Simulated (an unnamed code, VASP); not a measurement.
## Two plane-wave programs on CaSe

```
CELL_PARAMETERS angstrom
0.00000 3.27956 3.27956
3.27956 0.00000 3.27956
3.27956 3.27956 0.00000
ATOMIC_POSITIONS crystal
Ca 0.00000 0.00000 0.00000
Se 0.25000 0.25000 0.25000
```

Alike in both runs: task single point; functional r2SCAN; k mesh 6 × 6 × 6; no spin polarisation.

|  | VASP | unnamed code |
| --- | --- | --- |
| version | VASP 6.6.1 | unnamed code |
| potentials or method | VASP PAW PBE potentials, release 64 (Ca_sv, Se) | plane waves, PAW |
| plane-wave cutoff (eV) | 520 | 500 |
| occupations | gaussian, width 0.01 eV | fixed |
| valence electrons in the cell | 16 | 26 |

|  | VASP | unnamed code | unnamed code less VASP |
| --- | --- | --- | --- |
| gap on the k mesh at the Fermi level (eV) | 3.69 | 3.70 | +0.012 |
| pressure (GPa) | 0.2 | 0.0 | -0.18 |

VASP's potentials were made for PBE, not for r2SCAN. VASP's potentials hold 16 valence electrons a cell and the unnamed code's 26, so a difference there can come from the potentials and not from the codes.

Run times:

- unnamed code: 2.2 s of wall time on 4 threads of an Arm Neoverse V1, started by `dft run input.yaml --threads 4 --pin off --max-ram 4608MiB --backend cpu --events-out ev --progress --plain --runs-dir out`.

Each time is that of a single run on a host shared with other jobs, which can slow it. A run may also have computed things that aren't shown. The unnamed code was a development build.
